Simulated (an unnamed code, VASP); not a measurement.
**Two plane-wave programs on BaTaH4**

```
Ba Ta H
1.0
     3.26658    0.00000    0.00000
     0.00000    3.83456    0.00000
     0.00000    0.00000    6.06152
Ba Ta H
1 1 4
Direct
  0.00000 0.00000 0.96030
  0.50000 0.00000 0.55092
  0.00000 0.50000 0.68112
  0.50000 0.50000 0.11963
  0.50000 0.50000 0.79532
  0.00000 0.50000 0.39270
```

Alike in both runs: task single point; functional PBE; k mesh 6 × 4 × 4; occupations gaussian, width 0.1 eV; no spin polarisation.

```csv
,VASP,unnamed code
version,VASP 6.6.1,unnamed code
potentials or method,"VASP PAW PBE potentials, release 64 (Ba_sv, Ta_sv_GW, H_h)","scalar-relativistic, plane waves, PAW"
plane-wave cutoff (eV),1230,420
valence electrons in the cell,27,27
```

|  | VASP | unnamed code | unnamed code less VASP |
| --- | --- | --- | --- |
| gap on the k mesh at the Fermi level (eV) | none | none | - |
| pressure (GPa) | -2.5 | -4.0 | -1.47 |
| traceless stress, the component that is largest in VASP (GPa) | 17.09 | 16.94 | -0.150 |
| rms of the force components (eV/Å) | 1.252 | 1.168 | -0.0835 |

Atom by atom the forces differ by 0.086 eV/Å (rms over components). A gap of «none» marks a metal or a gap that the smearing closes.

The k mesh is coarse, so the values compare programs but aren't converged. Spin-orbit coupling is off throughout.

Run times:

|  | VASP | unnamed code |
| --- | --- | --- |
| wall time | not given | 9.5 s |
| run on | 1 core | 1 thread |
| processor | Intel Xeon Platinum 8488C (Sapphire Rapids) | Intel Xeon at 2.5 GHz (Skylake/Cascade Lake) |
| launch command | `mpirun -np 1 vasp_std > vasp.out` | `dft run input.yaml --threads 1 --pin off --max-ram 2560MiB --backend cpu --events-out ev --progress --plain --runs-dir out` |

Each run was timed once on a host shared with other jobs, which can slow it. A run may also have computed things that aren't shown. The unnamed code was a development build. These times show the scale of the cost.
